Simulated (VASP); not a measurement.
Here is a VASP 6.6.1 calculation.

Contents of INCAR:

```
SYSTEM = HfS2
ALGO = Normal ; DIPOL = 0.5 0.5 0.624
EDIFF = 1E-6 ; ENCUT = 400
GGA = PE ; GGA_COMPAT = .FALSE.
IDIPOL = 3 ; ISIF = 2
ISMEAR = 0 ; IVDW = 12
LASPH = .TRUE. ; LCHARG = .FALSE.
LDIPOL = .TRUE. ; LREAL = .FALSE.
LWAVE = .FALSE. ; NBANDS = 18
NELM = 120 ; NELMDL = -8
PREC = Accurate ; SIGMA = 0.04
```

File KPOINTS:

```
k-points
0
G
  12 12 1
  0 0 0
```

Contents of POSCAR:

```
HfS2
1.0
    3.6411310299      0.0000000000      0.0000000000
   -1.8205655149      3.1533119705      0.0000000000
    0.0000000000      0.0000000000     24.0400000000
S Hf
2 1
Direct
    0.0000000000      0.0000000000      0.5640004751
    0.3333333333      0.6666666667      0.6840462381
    0.6666666667      0.3333333333      0.6239873702
```

Potentials or basis: VASP PAW PBE potentials, release 64 (S, Hf_pv).

Run with:

```sh
$ cat potpaw_PBE.64/S/POTCAR potpaw_PBE.64/Hf_pv/POTCAR > POTCAR
$ mpirun -np 1 vasp_std > vasp.out
```

(1) What does it give for the dispersion energy per atom?

(2) What does it give for the largest force?

Results:

(1) -0.226 eV.

(2) 0.045 eV/Å.

Timing: the PBE+D3(BJ) single point behind this (3 atoms in its input) needed 65 s of wall time on one MPI rank of Intel Xeon 8481C. The host was shared with other jobs.
